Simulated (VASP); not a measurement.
# SiSeS in VASP: single point with PBE

Aim: the single point of SiSeS with PBE.

Everything below comes from runs of VASP 6.6.1. Logs are shortened: lines on timing, memory, paths and dates and some standing lists are left out, and cuts for length are marked.

## 1. The cell of the first run

The cell holds a slab with vacuum, 3 atoms: a = 3.335 Å, b = 3.335 Å, c = 29.572 Å, α = 90.00°, β = 90.00°, γ = 120.00°.

## 2. Single point, PBE

Input file INCAR:

```
SYSTEM = SiSeS
PREC = Accurate
ENCUT = 520
EDIFF = 1E-7
ISMEAR = -1
SIGMA = 0.02
LREAL = .False.
LASPH = .True.
NELM = 100
ALGO = Normal
ISIF = 2
LWAVE = .False.
LCHARG = .False.
LDIPOL = .True.
IDIPOL = 3
DIPOL = 0.5 0.5 0.304
GGA = PE
NBANDS = 15
```

Input file KPOINTS:

```
Automatic mesh
0
Gamma
  6 6 1
  0 0 0
```

Input file POSCAR:

```
SiSeS
1.0
    3.3346699390      0.0000000000      0.0000000000
   -1.6673349695      2.8879088804      0.0000000000
    0.0000000000      0.0000000000     29.5719780424
Si S Se
1 1 1
Direct
    0.3333333333      0.6666666667      0.3061146318
    0.6666666667      0.3333333333      0.3544136473
    0.6666666667      0.3333333333      0.2524982341
```

Potentials or basis: VASP PAW PBE potentials, release 64 (Si, S, Se).

Run with:

```bash
$ cat potpaw_PBE.64/Si/POTCAR potpaw_PBE.64/S/POTCAR potpaw_PBE.64/Se/POTCAR > POTCAR
$ mpirun -np 1 vasp_std > vasp.out
```

OUTCAR:

```text
SYSTEM = SiSeS
   PREC = Accurate
   ENCUT = 520
   EDIFF = 1E-7
   ISMEAR = -1
   LREAL = .False.
   LASPH = .True.
   NELM = 100
   ISIF = 2
   GGA = PE

 ion  position               nearest neighbor table
   1  0.333  0.667  0.306-   2 2.40   2 2.40   2 2.40   3 2.49   3 2.49   3 2.49
   2  0.667  0.333  0.354-   1 2.40   1 2.40   1 2.40
   3  0.667  0.333  0.252-   1 2.49   1 2.49   1 2.49

  LATTYP: Found a hexagonal cell.
 ALAT       =     3.3346699390
 C/A-ratio  =     8.8680374920

  Lattice vectors:

 A1 = (   3.3346699390,   0.0000000000,   0.0000000000)
 A2 = (  -1.6673349695,   2.8879088804,   0.0000000000)
 A3 = (   0.0000000000,   0.0000000000,  29.5719780424)

Analysis of symmetry for initial positions (statically):
=====================================================================
 Subroutine PRICEL returns:
 Original cell was already a primitive cell.

 Routine SETGRP: Setting up the symmetry group for a
 hexagonal supercell.

 Subroutine GETGRP returns: Found  6 space group operations
 (whereof  6 operations were pure point group operations)
 out of a pool of 24 trial point group operations.

The static configuration has the point symmetry C_3v.

Analysis of symmetry for dynamics (positions and initial velocities):
=====================================================================
 Subroutine PRICEL returns:
 Original cell was already a primitive cell.

 Routine SETGRP: Setting up the symmetry group for a
 hexagonal supercell.

 Subroutine GETGRP returns: Found  6 space group operations
 (whereof  6 operations were pure point group operations)
 out of a pool of 24 trial point group operations.

The dynamic configuration has the point symmetry C_3v.

 Subroutine INISYM returns: Found  6 space group operations
 (whereof  6 operations are pure point group operations),
 and found     1 'primitive' translations

----------------------------------------------------------------------------------------

                                     Primitive cell

  volume of cell :     284.7847

  direct lattice vectors                    reciprocal lattice vectors
     3.334669939  0.000000000  0.000000000     0.299879754  0.173135657  0.000000000
    -1.667334969  2.887908880  0.000000000     0.000000000  0.346271313  0.000000000
     0.000000000  0.000000000 29.571978042     0.000000000  0.000000000  0.033815797

  length of vectors
     3.334669939  3.334669939 29.571978042     0.346271313  0.346271313  0.033815797

  position of ions in fractional coordinates (direct lattice)
     0.333333333  0.666666667  0.306114632
     0.666666667  0.333333333  0.354413647
     0.666666667  0.333333333  0.252498234

  ion indices of the primitive-cell ions
   primitive index   ion index
                 1           1
                 2           2
                 3           3

----------------------------------------------------------------------------------------

 KPOINTS: Automatic mesh

Automatic generation of k-mesh.
 Grid dimensions read from file:
 generate k-points for:    6    6    1

 Generating k-lattice:

  Cartesian coordinates                     Fractional coordinates (reciprocal lattice)
     0.049979959  0.028855943  0.000000000     0.166666667  0.000000000  0.000000000
     0.000000000  0.057711886  0.000000000     0.000000000  0.166666667  0.000000000
     0.000000000  0.000000000  0.033815797     0.000000000  0.000000000  1.000000000

  Length of vectors
     0.057711886  0.057711886  0.033815797

  Shift w.r.t. Gamma in fractional coordinates (k-lattice)
     0.000000000  0.000000000  0.000000000

 Subroutine IBZKPT returns following result:
 ===========================================

 Found      7 irreducible k-points:

 Following reciprocal coordinates:
            Coordinates               Weight
  0.000000  0.000000  0.000000      1.000000
  0.166667  0.000000  0.000000      6.000000
  0.333333 -0.000000  0.000000      6.000000
  0.500000  0.000000  0.000000      3.000000
  0.166667  0.166667  0.000000      6.000000
  0.333333  0.166667  0.000000     12.000000
  0.333333  0.333333  0.000000      2.000000
   k-points           NKPTS =      7   k-points in BZ     NKDIM =      7   number of bands    NBANDS=     15
   number of dos      NEDOS =    301   number of ions     NIONS =      3
   total plane-waves  NPLWV = 175616
   dimension x,y,z NGX =    28 NGY =   28 NGZ =  224
   dimension x,y,z NGXF=    56 NGYF=   56 NGZF=  448
   ions per type =               1   1   1
   NGX,Y,Z   is equivalent  to a cutoff of  13.96, 13.96, 12.59 a.u.
   NGXF,Y,Z  is equivalent  to a cutoff of  27.92, 27.92, 25.19 a.u.
 SYSTEM =  SiSeS
   PREC   = accura    normal or accurate (medium, high low for compatibility)
   ISTART =      0    job   : 0-new  1-cont  2-samecut
   ICHARG =      2    charge: 1-file 2-atom 10-const
   ISPIN  =      1    spin polarized calculation?
   LNONCOLLINEAR =      F non collinear calculations
   LSORBIT =      F    spin-orbit coupling
   LASPH  =      T    aspherical Exc in radial PAW
   ENCUT  =  520.0 eV  38.22 Ry    6.18 a.u.   6.20  6.20 54.98*2*pi/ulx,y,z
   NELM   =    100;   NELMIN=  2; NELMDL= -5     # of ELM steps
   EDIFF  = 0.1E-06   stopping-criterion for ELM
   LREAL  =      F    real-space projection
   EDIFFG = 0.1E-05   stopping-criterion for IOM
   NSW    =      0    number of steps for IOM
   IBRION =     -1    ionic relax: 0-MD 1-quasi-New 2-CG
   NFREE  =      0    steps in history (QN), initial steepest desc. (CG)
   ISIF   =      2    stress and relaxation
   ISYM   =      2    0-nonsym 1-usesym 2-fastsym
   POTIM  = 0.5000    time-step for ionic-motion
   TEBEG  =    0.0;   TEEND  =   0.0 temperature during run
   PSTRESS=    0.0 pullay stress
   NELECT =      16.0000    total number of electrons
   NUPDOWN=      -1.0000    fix difference up-down
   EMIN   =  10.00;   EMAX   =-10.00  energy-range for DOS
   EFERMI =   0.00;   METHOD = LEGACY
   ISMEAR =    -1;   SIGMA  =   0.02  broadening in eV -4-tet -1-fermi 0-gaus
   EFERMI_NEDOS =   21; number of points for ismear=-14 and -15
   IALGO  =     38    algorithm
   IMIX   =      4    mixing-type and parameters
     AMIX     =   0.40;   BMIX     =  1.00
     AMIX_MAG =   1.60;   BMIX_MAG =  1.00
  volume/ion in A,a.u.               =      94.93       640.61
  Fermi-wavevector in a.u.,A,eV,Ry     =   0.627012  1.184881  5.349051  0.393144
  Thomas-Fermi vector in A             =   1.688464
   LORBIT       =      0    0 simple, 1 ext, 2 COOP (PROOUT), +10 PAW based schemes
   GGA     = PE    functional components
   LHFCALC =     F    Hartree Fock is set to
   AEXX    =    0.0000 exact exchange contribution
   IVDW    =     0    specifies the selected vdW correction
   LEPSILON=     F    determine dielectric tensor
   LRPA    =     F    only Hartree local field effects (RPA)
 non-spin polarized calculation
  energy-cutoff  :      520.00
  volume of cell :      284.78
 maximum number of plane-waves:      7717
 NGX is ok and might be reduce to    28
   NGX = 13   NGY = 13   NGZ =109

 number of electron      15.9999999 magnetization

 dipolmoment           0.000000      0.000000      0.020349 electrons x Angstroem

 Free energy of the ion-electron system (eV)
  ---------------------------------------------------
  ext. energy  EPLUGINS =         0.00000000
  ---------------------------------------------------
  free energy    TOTEN  =       -12.97959636 eV

  energy without entropy =      -12.97613060  energy(sigma->0) =      -12.97786348

 E-fermi :  -3.1841     XC(G=0):  -2.3946

 val. band max:       -3.2201452802   @ k =   0.5000   0.0000   0.0000
 cond. band min:      -2.7399384609   @ k =   0.0000   0.0000   0.0000
 fundamental gap:      0.4802068193
 Fermi energy:        -3.1840812781

 k-point     1 :       0.0000    0.0000    0.0000
  band No.  band energies     occupation
      1     -18.9100      2.00000
      2     -16.8720      2.00000
      3     -10.2331      2.00000
      4      -5.6388      2.00000
      5      -4.6350      2.00000
      6      -4.6350      2.00000
      7      -2.7399      0.00000
      8      -2.7399      0.00000
      9      -1.6779      0.00000
     10       0.5116      0.00000
     11       0.5116      0.00000
     12       1.1740      0.00000
     13       1.7274      0.00000
     14       2.1746      0.00000
     15       2.3790      0.00000

 k-point     2 :       0.1667    0.0000    0.0000
  band No.  band energies     occupation
      1     -18.5321      2.00000
      2     -16.5559      2.00000
      3     -10.0528      2.00000
      4      -6.8616      2.00000
      5      -5.5613      2.00000
      6      -5.2304      2.00000
      7      -4.5777      2.00000
      8      -3.2289      1.80813
      9      -1.1750      0.00000
     10       0.3536      0.00000
     11       1.3851      0.00000
     12       1.8394      0.00000
     13       2.3225      0.00000
     14       2.6252      0.00000
     15       2.8154      0.00000
[... 59 lines left out ...]
      3     -11.6296      2.00000
      4      -8.3852      2.00000
      5      -8.2196      2.00000
      6      -7.5880      2.00000
      7      -5.5578      2.00000
      8      -3.9157      2.00000
      9      -2.2742      0.00000
     10      -0.2443      0.00000
     11       1.5482      0.00000
     12       2.0880      0.00000
     13       4.0808      0.00000
     14       4.5874      0.00000
     15       5.5121      0.00000

 k-point     7 :       0.3333    0.3333    0.0000
  band No.  band energies     occupation
      1     -16.3781      2.00000
      2     -14.9741      2.00000
      3     -11.7624      2.00000
      4      -9.4082      2.00000
      5      -8.3012      2.00000
      6      -7.4366      2.00000
      7      -6.8810      2.00000
      8      -3.6413      2.00000
      9      -2.0882      0.00000
     10      -0.9450      0.00000
     11       2.6392      0.00000
     12       3.8117      0.00000
     13       4.8664      0.00000
     14       5.1415      0.00000
     15       5.4823      0.00000

------------------------ aborting loop because EDIFF is reached ----------------------------------------

 vacuum level on the upper side and lower side of the slab       (xc-potential included)         0.175        -0.201

  FORCE on cell =-STRESS in cart. coord.  units (eV):
  Direction    XX          YY          ZZ          XY          YZ          ZX
  --------------------------------------------------------------------------------------
  -------------------------------------------------------------------------------------
  Total        0.1496922      0.1496922      1.3269786      0.0000000      0.0000000      0.0000000
  in kB        0.8421570      0.8421570      7.4654808      0.0000000      0.0000000      0.0000000
  external PRESSURE =       3.0499316 kB  Pullay stress =       0.0000000 kB

 VOLUME and BASIS-vectors are now :
 -----------------------------------------------------------------------------
  energy-cutoff  :      520.00
  volume of cell :      284.78
      direct lattice vectors                 reciprocal lattice vectors
     3.334669939  0.000000000  0.000000000     0.299879754  0.173135657  0.000000000
    -1.667334969  2.887908880  0.000000000     0.000000000  0.346271313  0.000000000
     0.000000000  0.000000000 29.571978042     0.000000000  0.000000000  0.033815797

 POSITION                                       TOTAL-FORCE (eV/Angst)
 -----------------------------------------------------------------------------------
     -0.00000      1.92527      9.05242        -0.000000      0.000000      0.406672
      1.66733      0.96264     10.48071         0.000000     -0.000000      0.229582
      1.66733      0.96264      7.46687         0.000000     -0.000000     -0.636254
 -----------------------------------------------------------------------------------
    total drift:                               -0.000000     -0.000000      0.000239

  FREE ENERGIE OF THE ION-ELECTRON SYSTEM (eV)
  ---------------------------------------------------
  free  energy   TOTEN  =       -12.9795963627 eV

  energy  without entropy=      -12.9761306019  energy(sigma->0) =      -12.97786348

 vacuum level on the upper side and lower side of the slab         2.457         2.074
```

Wall time 71 s (1 thread of Intel Xeon Platinum 8375C at 2.90GHz (Ice Lake), shared host); peak memory 0.43 GiB.

What came out:

```
Free energy            : -12.9796 eV
Largest force          : 0.636 eV/Å
Band gap on the k mesh : zero (band 8 reaches -2.74 eV, above the bottom of band 9 at -3.22 eV)
```

Forces in eV/Å, atoms in the order of the input:
```
Si   0.000  0.000  0.407
S    0.000  0.000  0.230
Se   0.000  0.000 -0.636
```

Levels at points of the mesh, in eV from the Fermi level:
```csv
k point,band 5,band 6,band 7,band 8,band 9,band 10,band 11,band 12
"(0.00, 0.00, 0.00)",-1.45,-1.45,0.44,0.44,1.51,3.70,3.70,4.36
"(0.50, 0.00, 0.00)",-4.73,-3.23,-1.08,-0.76,-0.04,1.57,3.84,5.22
```

Caveat: the k points lie up to 0.36 Å⁻¹ apart.
